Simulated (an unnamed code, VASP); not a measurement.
## Co: VASP beside the unnamed code

```
Co
1.0
     2.49371    0.00000    0.00000
    -1.24686    2.15962    0.00000
     0.00000    0.00000    4.03009
Co
2
Direct
  0.33333 0.66667 0.25000
  0.66667 0.33333 0.75000
```

Alike in both runs: functional PBE; k mesh 20 × 20 × 12; occupations gaussian, width 0.05 eV; collinear spin.

The unnamed code relaxed the structure, and its values are those at the end. VASP's run is a single point on that final structure, the one shown.

|  | VASP | unnamed code |
| --- | --- | --- |
| version | VASP 6.6.1 | unnamed code |
| potentials or method | VASP PAW PBE potentials, release 64 (Co) | scalar-relativistic, plane waves, PAW |
| plane-wave cutoff (eV) | 520 | 420 |
| valence electrons in the cell | 18 | 34 |

```csv
,VASP,unnamed code,unnamed code less VASP
gap on the k mesh at the Fermi level (eV),none,none,-
pressure (GPa),-0.8,0.0,+0.75
net moment per atom (μB),1.60,1.60,+0.008
size of the moment on the site where the two differ most (μB),1.62,1.68,+0.063
```

Site moments also hang on the region over which each program counts them. A gap of «none» marks a metal or a gap that the smearing closes. With one functional, cell and mesh, what is left measures potentials, basis and numerics. VASP's potentials hold 18 valence electrons a cell and the unnamed code's 34, so a difference there can come from the potentials and not from the codes.

How long it took:

|  | VASP | unnamed code |
| --- | --- | --- |
| wall time | not given | 29 s |
| run on | 1 core | 2 threads |
| processor | Intel Xeon 8259CL | Intel Xeon 6975P-C (Granite Rapids) |
| launch command | `mpirun -np 1 vasp_std > vasp.out` | `dft run input.yaml --threads 2 --pin off --max-ram 5120MiB --backend cpu --events-out ev --progress --plain --runs-dir out` |

Each run was timed once on a shared host, so it is rough. The unnamed code's time covers its whole relaxation, of 5 steps. The unnamed code was a development build. These times show the scale of the cost.
